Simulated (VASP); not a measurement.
**Ag3Ru17: single point with PBE**

Crystal: Ag3Ru17.

```
Ru Ag
1.0
     4.11046   -2.36841   -4.38467
     4.11046   -2.36841    4.38467
    -1.38121   -7.12426    0.00000
Ru Ag
17 3
Direct
  0.63772 0.88999 0.60161
  0.44403 0.69630 0.40223
  0.03877 0.29104 0.99657
  0.83588 0.08815 0.80969
  0.73850 0.99077 0.19362
  0.54557 0.79784 0.99284
  0.34169 0.59395 0.80162
  0.05844 0.80797 0.60461
  0.83919 0.62693 0.39937
  0.55570 0.31070 0.60461
  0.37467 0.09146 0.39937
  0.16187 0.91239 0.19251
  0.94993 0.71336 0.99763
  0.74828 0.51377 0.80025
  0.66012 0.41413 0.19251
  0.46109 0.20219 0.99763
  0.26151 0.00055 0.80025
  0.13809 0.39036 0.60031
  0.93896 0.19123 0.39917
  0.23958 0.49185 0.20155
```

```
Program             : VASP 6.6.1
Task                : single point
Functional          : PBE
Potentials or basis : VASP PAW PBE potentials, release 64 (Ru_pv, Ag)
Cutoff              : 520 eV
k mesh              : 4 × 4 × 3
Occupations         : gaussian, width 0.1 eV
Spin                : no spin polarisation
```

```yaml
Pressure: -0.2 GPa
Largest_force: 0.032 eV/Å
Band_gap_on_the_k_mesh: zero (an odd number of electrons rules out a gap without spin polarisation)
```

Forces in eV/Å, atoms in the order of the input:
```
Ru   0.016 -0.006  0.000
Ru  -0.024  0.020  0.000
Ru   0.007 -0.002 -0.001
Ru   0.008  0.008 -0.002
Ru   0.007 -0.005  0.000
Ru  -0.005 -0.007 -0.002
Ru  -0.012 -0.007  0.001
Ru   0.007  0.001  0.001
Ru  -0.002  0.000 -0.024
Ru   0.007  0.001  0.000
Ru  -0.001  0.001  0.026
Ru  -0.003  0.000 -0.005
Ru   0.003  0.005 -0.005
Ru  -0.003 -0.003 -0.007
Ru  -0.003 -0.001  0.003
Ru   0.004  0.005  0.004
Ru  -0.004 -0.003  0.008
Ag  -0.010  0.021  0.001
Ag   0.012 -0.022  0.003
Ag  -0.005 -0.008  0.000
```

Levels at points of the mesh, in eV from the Fermi level:
| k point | band 133 | band 134 | band 135 | band 136 | band 137 | band 138 | band 139 | band 140 |
| --- | --- | --- | --- | --- | --- | --- | --- | --- |
| (0.00, 0.00, 0.00) | 0.05 | 0.12 | 0.14 | 0.22 | 0.36 | 0.38 | 0.50 | 0.59 |
| (0.50, 0.00, 0.00) | -0.40 | -0.31 | -0.11 | -0.07 | 0.04 | 0.09 | 0.16 | 0.27 |
| (0.00, 0.50, 0.00) | -0.40 | -0.31 | -0.11 | -0.07 | 0.04 | 0.09 | 0.16 | 0.27 |
| (0.50, 0.50, 0.00) | -0.27 | -0.20 | -0.14 | -0.11 | 0.02 | 0.21 | 0.42 | 0.51 |

Wall time 63 min on 1 thread of Oxide Virtual Turin-like Processor (shared host), peak memory 0.77 GiB.
